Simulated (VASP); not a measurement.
Wanted: the native input for a VASP 6.6.1 run.

| Property | Result |
| --- | --- |
| Task | relaxation of cell and atoms |
| Functional | PBE |
| Potentials or basis | VASP PAW PBE potentials, release 64 (Sr_sv, V_sv) |
| Cutoff | 500 eV |
| k mesh | 5 × 5 × 5 |
| Occupations | fermi-dirac, width 0.0174 eV |
| Spin | collinear spin, ferromagnetic start |
| Starting moments | [0.2, 0.2] μB |
| Dipole correction | no |
| Further INCAR settings | ALGO = Normal; EDIFF = 1e-07; IBRION = 2; EDIFFG = -0.01; NSW = 60; ISIF = 3 |

The structure of SrV lies in POSCAR:

```
SrV
1.0
    3.6074950000      0.0000000000      0.0000000000
    0.0000000000      3.6074950000      0.0000000000
    0.0000000000      0.0000000000      3.6074950000
Sr V
1 1
Direct
    0.0000000000      0.0000000000      0.0000000000
    0.5000000000      0.5000000000      0.5000000000
```

These files were run (other wordings do the same):

INCAR

```
SYSTEM = SrV
PREC = Accurate
ENCUT = 500
EDIFF = 1E-7
ISMEAR = -1
SIGMA = 0.0174
LREAL = .FALSE.
LASPH = .TRUE.
NELM = 200
ALGO = Normal
ISIF = 3
LWAVE = .FALSE.
LCHARG = .FALSE.
ISPIN = 2
MAGMOM = 0.2 0.2
LORBIT = 11
LMAXMIX = 4
GGA = PE
IBRION = 2
NSW = 60
EDIFFG = -0.01
GGA_COMPAT = .FALSE.
NELMIN = 4
```

KPOINTS

```
regular mesh
0
G
  5 5 5
  0 0 0
```

Potentials or basis: VASP PAW PBE potentials, release 64 (Sr_sv, V_sv).

Launch:

```bash
$ cat potpaw_PBE.64/Sr_sv/POTCAR potpaw_PBE.64/V_sv/POTCAR > POTCAR
$ mpirun -np 1 vasp_std > vasp.out
```

It gave:

```yaml
Relaxed_volume: 31.77 Å³/atom
Relaxed_cell: a = 3.990 Å, b = 3.990 Å, c = 3.990 Å, α = 90.00°, β = 90.00°, γ = 90.00°
Space_group_after_relaxing_to_0.1_Å: Pm-3m (No. 221)
Energy_gained_by_relaxing: 273.1 meV/atom
Ionic_steps: 4
Pressure_after_relaxing: 0.0 GPa
Net_moment: 4.95 μB per cell
Site_moments: Sr +0.21; V +3.10 μB
Valence_electrons_inside_the_program's_atomic_spheres: Sr 8.02; V 11.34
```

Caveat: the volume moved by over 15 % at a fixed basis, so the end points are rough.

Wall time 2.6 min on 1 thread of Intel Xeon 8481C, on a shared host, peak memory 0.18 GiB.
